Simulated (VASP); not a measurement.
Crystal: GdO.

```
Gd O
1.0
     5.40000    2.70000    2.70000
     2.70000    5.40000    2.70000
     2.70000    2.70000    5.40000
Gd O
2 2
Cartesian
  0.0000 0.0000 0.0000
  5.4000 5.4000 5.4000
  4.0500 4.0500 4.0500
  9.4500 9.4500 9.4500
```

Base run:

```yaml
Program: VASP 6.6.1
Functional: r2SCAN
Potentials_or_basis: VASP PAW PBE potentials, release 64 (Gd, O)
Cutoff: 520 eV
k_mesh: 6 × 6 × 6
Occupations: fermi-dirac, width 0.1 eV
Spin: collinear spin, ferromagnetic start
Starting_moments: "[7.0, 7.0, 0.0, 0.0] μB"
```

Its results: pressure -2.3 GPa; net moment 15.81 μB per cell; site moments Gd +6.98; O +0.02 μB.

Question: The run is repeated on the same cell with these changes: moments at the start from [7.0, 7.0, 0.0, 0.0] to [0.21, 0.21, 0.0, 0.0]. What comes out?

Answer: Pressure -2.7 GPa; net moment 12.13 μB per cell; site moments Gd +6.49; O -0.11 μB.

Caveats: the PAW data sets were made with another functional, which shifts forces and pressure a little.

Run times: of two timed runs behind this (r2SCAN single point; inputs of 4 atoms), the shorter took 24 min of wall time and the longer 61 min, on one MPI rank of AMD EPYC 9R45 (Zen 5) or Intel Xeon 6975P-C (Granite Rapids). Launch command: `mpirun -np 1 vasp_std > vasp.out`. The hosts were shared with other jobs.
